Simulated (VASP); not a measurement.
Zn:

```xyz
1
Lattice="-1.5690 1.5690 1.5690 1.5690 -1.5690 1.5690 1.5690 1.5690 -1.5690" Properties=species:S:1:pos:R:3 pbc="T T T"
Zn    0.0000    0.0000    0.0000
```

This isn't the form of Zn at room conditions, which is hcp.

```yaml
Program: VASP 6.6.1
Task: relaxation of cell and atoms
Functional: LDA
Potentials_or_basis: VASP PAW LDA potentials, release 64 (Zn)
Cutoff: 500 eV
k_mesh: 8 × 8 × 8
Occupations: gaussian, width 0.1 eV
Spin: no spin polarisation
```

At the start: pressure -8.9 GPa; volume 15.45 Å³/atom.

Question: Where does the relaxation end?

Answer: Over 3 steps the energy falls by 60.1 meV/atom and the volume is 13.51 Å³/atom (-12.6 %); space group Im-3m (No. 229, to 0.1 Å) before and after.

The path:
| step | energy change (eV) | largest force (eV/Å) | pressure (GPa) | volume (Å³) |
| --- | --- | --- | --- | --- |
| 1 | 0.0000 | 0.0000 | -8.87 | 15.45 |
| 2 | -0.0600 | 0.0000 | -0.72 | 13.62 |
| 3 | -0.0601 | 0.0000 | 0.33 | 13.51 |

Final structure:
```xyz
1
Lattice="-1.5002 1.5002 1.5002 1.5002 -1.5002 1.5002 1.5002 1.5002 -1.5002" Properties=species:S:1:pos:R:3 pbc="T T T"
Zn    0.0000    0.0000    0.0000
```

Time and hardware: the LDA cell relaxation behind this took 14 s of wall time on one MPI rank of AMD EPYC (Zen 3). Launch command: `mpirun -np 1 vasp_std > vasp.out`. The host was shared with other jobs, which can slow a run.
